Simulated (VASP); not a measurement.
# CrTe2 in VASP: further runs

CrTe2 is run at these levels: PBEsol; tasks: single point.

Everything below comes from runs of VASP 6.6.1. Logs are shortened: lines on timing, memory, paths and dates and some standing lists are left out, and cuts for length are marked.

## 1. The cell of the first run

The cell holds a slab with vacuum, 3 atoms: a = 3.486 Å, b = 3.486 Å, c = 31.045 Å, α = 90.00°, β = 90.00°, γ = 120.00°.

## 2. Single point, PBEsol

Input file INCAR:

```
PREC     = Accurate       # precision mode
ENCUT    = 400            # plane-wave cutoff, eV
EDIFF    = 1E-6           # SCF threshold, eV
ISMEAR   = 0              # smearing method
SIGMA    = 0.01           # smearing width, eV
LREAL    = F              # projectors in reciprocal space
LASPH    = T              # aspherical terms in the spheres
NELM     = 120            # most SCF steps
ALGO     = Normal         # electronic algorithm
ISIF     = 2              # what is computed and relaxed
LWAVE    = F              # write WAVECAR
LCHARG   = F              # write CHGCAR
LDIPOL   = T            
IDIPOL   = 3            
DIPOL    = 0.5 0.5 0.290
GGA      = PS             # functional
NBANDS   = 19             # bands
GGA_COMPAT= F            
NELMDL   = -8
```

Input file KPOINTS:

```
Automatic mesh
0
Gamma
  6 6 1
```

Input file POSCAR:

```
CrTe2
1.0
    3.4864314210      0.0000000000      0.0000000000
   -1.7432157105      3.0193381791      0.0000000000
    0.0000000000      0.0000000000     31.0453894408
Cr Te
1 2
Direct
    0.3333333333      0.6666666667      0.2898981189
    0.6666666667      0.3333333333      0.3441764709
    0.6666666667      0.3333333333      0.2356197669
```

Potentials or basis: VASP PAW PBE potentials, release 64 (Cr_pv, Te).

On the command line:

```sh
$ cat potpaw_PBE.64/Cr_pv/POTCAR potpaw_PBE.64/Te/POTCAR > POTCAR
$ mpirun -np 1 vasp_std > vasp.out
```

OUTCAR:

```text
PREC = Accurate
   ENCUT = 400
   EDIFF = 1E-6
   ISMEAR = 0
   LREAL = F
   LASPH = T
   NELM = 120
   ISIF = 2
   GGA = PS
   NELMDL = -8

 ion  position               nearest neighbor table
   1  0.333  0.667  0.290-   3 2.63   2 2.63   3 2.63   2 2.63   3 2.63   2 2.63
   2  0.667  0.333  0.344-   1 2.63   1 2.63   1 2.63   3 3.37
   3  0.667  0.333  0.236-   1 2.63   1 2.63   1 2.63   2 3.37

  LATTYP: Found a hexagonal cell.
 ALAT       =     3.4864314210
 C/A-ratio  =     8.9046321846

  Lattice vectors:

 A1 = (   3.4864314210,   0.0000000000,   0.0000000000)
 A2 = (  -1.7432157105,   3.0193381791,   0.0000000000)
 A3 = (   0.0000000000,   0.0000000000,  31.0453894408)

Analysis of symmetry for initial positions (statically):
=====================================================================
 Subroutine PRICEL returns:
 Original cell was already a primitive cell.

 Routine SETGRP: Setting up the symmetry group for a
 hexagonal supercell.

 Subroutine GETGRP returns: Found 12 space group operations
 (whereof  6 operations were pure point group operations)
 out of a pool of 24 trial point group operations.

The static configuration has the point symmetry C_3v.
 The point group associated with its full space group is D_3h.

Analysis of symmetry for dynamics (positions and initial velocities):
=====================================================================
 Subroutine PRICEL returns:
 Original cell was already a primitive cell.

 Routine SETGRP: Setting up the symmetry group for a
 hexagonal supercell.

 Subroutine GETGRP returns: Found 12 space group operations
 (whereof  6 operations were pure point group operations)
 out of a pool of 24 trial point group operations.

The dynamic configuration has the point symmetry C_3v.
 The point group associated with its full space group is D_3h.

 Subroutine INISYM returns: Found 12 space group operations
 (whereof  6 operations are pure point group operations),
 and found     1 'primitive' translations

----------------------------------------------------------------------------------------

                                     Primitive cell

  volume of cell :     326.8060

  direct lattice vectors                    reciprocal lattice vectors
     3.486431421  0.000000000  0.000000000     0.286826236  0.165599204  0.000000000
    -1.743215710  3.019338179  0.000000000     0.000000000  0.331198409  0.000000000
     0.000000000  0.000000000 31.045389441     0.000000000  0.000000000  0.032210902

  length of vectors
     3.486431421  3.486431421 31.045389441     0.331198409  0.331198409  0.032210902

  position of ions in fractional coordinates (direct lattice)
     0.333333333  0.666666667  0.289898119
     0.666666667  0.333333333  0.344176471
     0.666666667  0.333333333  0.235619767

  ion indices of the primitive-cell ions
   primitive index   ion index
                 1           1
                 2           2
                 3           3

----------------------------------------------------------------------------------------

 KPOINTS: Automatic mesh

Automatic generation of k-mesh.
 Grid dimensions read from file:
 generate k-points for:    6    6    1

 Generating k-lattice:

  Cartesian coordinates                     Fractional coordinates (reciprocal lattice)
     0.047804373  0.027599867  0.000000000     0.166666667  0.000000000  0.000000000
     0.000000000  0.055199735  0.000000000     0.000000000  0.166666667  0.000000000
     0.000000000  0.000000000  0.032210902     0.000000000  0.000000000  1.000000000

  Length of vectors
     0.055199735  0.055199735  0.032210902

  Shift w.r.t. Gamma in fractional coordinates (k-lattice)
     0.000000000  0.000000000  0.000000000

 Subroutine IBZKPT returns following result:
 ===========================================

 Found      7 irreducible k-points:

 Following reciprocal coordinates:
            Coordinates               Weight
  0.000000  0.000000  0.000000      1.000000
  0.166667  0.000000  0.000000      6.000000
  0.333333  0.000000  0.000000      6.000000
  0.500000  0.000000  0.000000      3.000000
  0.166667  0.166667  0.000000      6.000000
  0.333333  0.166667  0.000000     12.000000
  0.333333  0.333333  0.000000      2.000000
   k-points           NKPTS =      7   k-points in BZ     NKDIM =      7   number of bands    NBANDS=     19
   number of dos      NEDOS =    301   number of ions     NIONS =      3
   total plane-waves  NPLWV = 120960
   dimension x,y,z NGX =    24 NGY =   24 NGZ =  210
   dimension x,y,z NGXF=    48 NGYF=   48 NGZF=  420
   ions per type =               1   2
   NGX,Y,Z   is equivalent  to a cutoff of  11.44, 11.44, 11.25 a.u.
   NGXF,Y,Z  is equivalent  to a cutoff of  22.89, 22.89, 22.49 a.u.
 SYSTEM =  unknown system
   PREC   = accura    normal or accurate (medium, high low for compatibility)
   ISTART =      0    job   : 0-new  1-cont  2-samecut
   ICHARG =      2    charge: 1-file 2-atom 10-const
   ISPIN  =      1    spin polarized calculation?
   LNONCOLLINEAR =      F non collinear calculations
   LSORBIT =      F    spin-orbit coupling
   LASPH  =      T    aspherical Exc in radial PAW
   ENCUT  =  400.0 eV  29.40 Ry    5.42 a.u.   5.69  5.69 50.63*2*pi/ulx,y,z
   NELM   =    120;   NELMIN=  2; NELMDL= -8     # of ELM steps
   EDIFF  = 0.1E-05   stopping-criterion for ELM
   LREAL  =      F    real-space projection
   EDIFFG = 0.1E-04   stopping-criterion for IOM
   NSW    =      0    number of steps for IOM
   IBRION =     -1    ionic relax: 0-MD 1-quasi-New 2-CG
   NFREE  =      0    steps in history (QN), initial steepest desc. (CG)
   ISIF   =      2    stress and relaxation
   ISYM   =      2    0-nonsym 1-usesym 2-fastsym
   POTIM  = 0.5000    time-step for ionic-motion
   TEBEG  =    0.0;   TEEND  =   0.0 temperature during run
   PSTRESS=    0.0 pullay stress
   NELECT =      24.0000    total number of electrons
   NUPDOWN=      -1.0000    fix difference up-down
   EMIN   =  10.00;   EMAX   =-10.00  energy-range for DOS
   EFERMI =   0.00;   METHOD = LEGACY
   ISMEAR =     0;   SIGMA  =   0.01  broadening in eV -4-tet -1-fermi 0-gaus
   EFERMI_NEDOS =   21; number of points for ismear=-14 and -15
   IALGO  =     38    algorithm
   IMIX   =      4    mixing-type and parameters
     AMIX     =   0.40;   BMIX     =  1.00
     AMIX_MAG =   1.60;   BMIX_MAG =  1.00
  volume/ion in A,a.u.               =     108.94       735.13
  Fermi-wavevector in a.u.,A,eV,Ry     =   0.685565  1.295530  6.394728  0.469999
  Thomas-Fermi vector in A             =   1.765543
   LORBIT       =      0    0 simple, 1 ext, 2 COOP (PROOUT), +10 PAW based schemes
   GGA     = PS    functional components
   LHFCALC =     F    Hartree Fock is set to
   AEXX    =    0.0000 exact exchange contribution
   IVDW    =     0    specifies the selected vdW correction
   LEPSILON=     F    determine dielectric tensor
   LRPA    =     F    only Hartree local field effects (RPA)
 non-spin polarized calculation
 Gauss-broadening in eV      SIGMA  =   0.01
  energy-cutoff  :      400.00
  volume of cell :      326.81
 maximum number of plane-waves:      5952
 NGX is ok and might be reduce to    24
   NGX = 11   NGY = 11   NGZ =101

 dipolmoment           0.000000      0.000000     -0.000025 electrons x Angstroem

 number of electron      23.9999995 magnetization

 dipolmoment           0.000000      0.000000      0.000007 electrons x Angstroem

 Free energy of the ion-electron system (eV)
  ---------------------------------------------------
  ext. energy  EPLUGINS =         0.00000000
  ---------------------------------------------------
  free energy    TOTEN  =       -17.49258566 eV

  energy without entropy =      -17.49258566  energy(sigma->0) =      -17.49258566

 E-fermi :  -2.1605     XC(G=0):  -2.6491

 val. band max:       -2.2632943456   @ k =   0.3333   0.3333   0.0000
 cond. band min:      -1.7534137208   @ k =   0.3333   0.3333   0.0000
 fundamental gap:      0.5098806248
 Fermi energy:        -2.1605375302

 k-point     1 :       0.0000    0.0000    0.0000
  band No.  band energies     occupation
      1     -44.8662      2.00000
      2     -44.8526      2.00000
      3     -44.8526      2.00000
      4     -15.2306      2.00000
      5     -14.1251      2.00000
      6      -7.2594      2.00000
[... 11 lines left out ...]
     18       2.3672      0.00000
     19       2.7290      0.00000

 k-point     2 :       0.1667    0.0000    0.0000
  band No.  band energies     occupation
      1     -44.8645      2.00000
      2     -44.8601      2.00000
      3     -44.8543      2.00000
      4     -14.8506      2.00000
      5     -13.7979      2.00000
      6      -6.8829      2.00000
[... 11 lines left out ...]
     18       2.8229      0.00000
     19       3.1857      0.00000

 k-point     3 :       0.3333    0.0000    0.0000
  band No.  band energies     occupation
      1     -44.8749      2.00000
      2     -44.8613      2.00000
      3     -44.8580      2.00000
      4     -13.8658      2.00000
      5     -12.9557      2.00000
      6      -6.6582      2.00000
[... 11 lines left out ...]
     18       3.6209      0.00000
     19       4.0172      0.00000

 k-point     4 :       0.5000    0.0000    0.0000
  band No.  band energies     occupation
      1     -44.8824      2.00000
      2     -44.8597      2.00000
      3     -44.8597      2.00000
      4     -13.1389      2.00000
      5     -12.3507      2.00000
      6      -7.9232      2.00000
[... 11 lines left out ...]
     18       3.5545      0.00000
     19       3.8784      0.00000

 k-point     5 :       0.1667    0.1667    0.0000
  band No.  band energies     occupation
      1     -44.8700      2.00000
      2     -44.8621      2.00000
      3     -44.8584      2.00000
      4     -14.1590      2.00000
      5     -13.2038      2.00000
      6      -6.3032      2.00000
[... 11 lines left out ...]
     18       3.6838      0.00000
     19       4.0867      0.00000

 k-point     6 :       0.3333    0.1667    0.0000
  band No.  band energies     occupation
      1     -44.8787      2.00000
      2     -44.8633      2.00000
      3     -44.8597      2.00000
      4     -13.1946      2.00000
      5     -12.3863      2.00000
      6      -7.2912      2.00000
[... 11 lines left out ...]
     18       4.4217      0.00000
     19       4.4801      0.00000

 k-point     7 :       0.3333    0.3333    0.0000
  band No.  band energies     occupation
      1     -44.8754      2.00000
      2     -44.8710      2.00000
      3     -44.8589      2.00000
      4     -12.8074      2.00000
      5     -12.0538      2.00000
      6      -6.7455      2.00000
[... 11 lines left out ...]
     18       2.6018      0.00000
     19       4.9923      0.00000

------------------------ aborting loop because EDIFF is reached ----------------------------------------

 vacuum level on the upper side and lower side of the slab       (xc-potential included)        -0.008        -0.008

  FORCE on cell =-STRESS in cart. coord.  units (eV):
  Direction    XX          YY          ZZ          XY          YZ          ZX
  --------------------------------------------------------------------------------------
  -------------------------------------------------------------------------------------
  Total       -1.6436702     -1.6436702     -0.4409258     -0.0000000      0.0000000      0.0000000
  in kB       -8.0581485     -8.0581485     -2.1616537     -0.0000000      0.0000000      0.0000000
  external PRESSURE =      -6.0926503 kB  Pullay stress =       0.0000000 kB

 VOLUME and BASIS-vectors are now :
 -----------------------------------------------------------------------------
  energy-cutoff  :      400.00
  volume of cell :      326.81
      direct lattice vectors                 reciprocal lattice vectors
     3.486431421  0.000000000  0.000000000     0.286826236  0.165599204  0.000000000
    -1.743215710  3.019338179  0.000000000     0.000000000  0.331198409  0.000000000
     0.000000000  0.000000000 31.045389441     0.000000000  0.000000000  0.032210902

 POSITION                                       TOTAL-FORCE (eV/Angst)
 -----------------------------------------------------------------------------------
     -0.00000      2.01289      9.00000        -0.000000      0.000000      0.000000
      1.74322      1.00645     10.68509         0.000000      0.000000     -0.094836
      1.74322      1.00645      7.31491         0.000000     -0.000000      0.094836
 -----------------------------------------------------------------------------------
    total drift:                                0.000001     -0.000000      0.000244

  FREE ENERGIE OF THE ION-ELECTRON SYSTEM (eV)
  ---------------------------------------------------
  free  energy   TOTEN  =       -17.4925856623 eV

  energy  without entropy=      -17.4925856623  energy(sigma->0) =      -17.49258566

 vacuum level on the upper side and lower side of the slab         2.692         2.692
```

Wall time 76 s (1 thread of Intel Xeon 8481C, shared host); peak memory 0.35 GiB.

Results:

```yaml
Free_energy: -17.4926 eV
Largest_force: 0.095 eV/Å
Band_gap_on_the_k_mesh: 0.51 eV
```

Forces on the atoms (eV/Å):
```
Cr   0.000  0.000  0.000
Te   0.000  0.000 -0.095
Te   0.000  0.000  0.095
```

Levels at points of the mesh, in eV from the valence-band top:
```
           k point  band 9  band 10  band 11  band 12  band 13  band 14  band 15  band 16
(0.00, 0.00, 0.00)   -1.28    -0.65    -0.65    -0.20     3.15     3.15     3.16     3.16
(0.50, 0.00, 0.00)   -1.81    -1.17    -0.65    -0.49     0.76     0.91     2.72     2.97
```

Caveat: the PAW data sets were made with another functional, which shifts forces and pressure a little; spin-orbit coupling is left out, which moves the levels of the heavy elements.

## 3. Single point, PBEsol

Input file INCAR:

```
PREC = Accurate
ENCUT = 400
EDIFF = 1E-6
ISMEAR = 0
SIGMA = 0.5
LREAL = F
LASPH = T
NELM = 120
ALGO = Normal
ISIF = 2
LWAVE = F
LCHARG = F
LDIPOL = T
IDIPOL = 3
DIPOL = 0.5 0.5 0.290
GGA = PS
NBANDS = 19
GGA_COMPAT = F
NELMDL = -8
```

Input file KPOINTS:

```
regular mesh
0
Gamma
  6 6 1
```

POSCAR is that of step 2.

Potentials or basis: VASP PAW PBE potentials, release 64 (Cr_pv, Te).

On the command line:

```sh
$ cat potpaw_PBE.64/Cr_pv/POTCAR potpaw_PBE.64/Te/POTCAR > POTCAR
$ mpirun -np 1 vasp_std > vasp.out
```

It took 58 s on 1 thread of Intel Xeon (Emerald Rapids), shared host; peak memory 0.35 GiB.

It converged, with:

```
Free energy            : -17.5322 eV
Largest force          : 0.087 eV/Å
Band gap on the k mesh : 0.53 eV
```

Forces on the atoms (eV/Å):
```
Cr   0.000  0.000  0.000
Te   0.000  0.000 -0.087
Te   0.000  0.000  0.087
```

Levels at points of the mesh, in eV from the valence-band top:
| k point | band 8 | band 9 | band 10 | band 11 | band 12 | band 13 | band 14 | band 15 | band 16 | band 17 |
| --- | --- | --- | --- | --- | --- | --- | --- | --- | --- | --- |
| (0.00, 0.00, 0.00) | -1.28 | -1.28 | -0.64 | -0.64 | -0.18 | 3.15 | 3.15 | 3.16 | 3.16 | 4.24 |
| (0.50, 0.00, 0.00) | -3.14 | -1.80 | -1.17 | -0.64 | -0.50 | 0.76 | 0.92 | 2.73 | 2.98 | 3.45 |

Caveat: so wide a smearing shifts energies and pressures; the PAW data sets were made with another functional, which shifts forces and pressure a little; spin-orbit coupling is left out, which moves the levels of the heavy elements. Spin polarisation is off, so any magnetic state and its effect on volume and gap are missing.

(Part 1 of 2 ends here.)
